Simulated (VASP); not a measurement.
Runs of VASP 6.6.1 on C. The structure is that of space group Fmmm (No. 69), or close to it. The cells are those of the table. 

```csv
cell,pressure (GPa),largest force (eV/Å)
"a = 3.997, b = 3.617, c = 2.408 Å, angles 80.4, 63.1, 36.4°, 2 atoms",14.4,0.02
"a = 4.024, b = 3.658, c = 2.371 Å, angles 80.7, 63.8, 35.6°, 2 atoms",(a),0.02
"a = 3.911, b = 3.522, c = 2.408 Å, angles 80.1, 62.5, 37.3°, 2 atoms",15.1,0.03
"a = 3.886, b = 3.481, c = 2.444 Å, angles 79.9, 61.9, 38.3°, 2 atoms",(b),0.03
"a = 3.895, b = 3.515, c = 2.371 Å, angles 80.3, 62.8, 36.9°, 2 atoms",31.3,0.02
```

Alike in all rows: task single point; level LDA; potentials or basis VASP PAW LDA potentials, release 64 (C); no spin polarisation; k mesh 16 × 16 × 16; cutoff (eV) 520; smearing gaussian 0.03 eV.

Problem. Estimate the missing entries.

Solution. (a) 29.6; (b) 1.2.

Caveats: the stress differs along the axes, from -0 to 22 GPa (at least some runs); the stress differs along the axes, from -1 to 45 GPa (at least some runs); the stress differs along the axes, from 0 to 23 GPa (at least some runs); the stress differs along the axes, from 0 to 47 GPa (at least some runs).

Timing: 5 timed runs behind this (LDA single point; inputs of 2 atoms) took 68 to 77 s of wall time each (median 73 s), on one MPI rank of AMD EPYC 9R45 (Zen 5). Launch command: `mpirun -np 1 vasp_std > vasp.out`. The hosts were shared, so the times are rough.
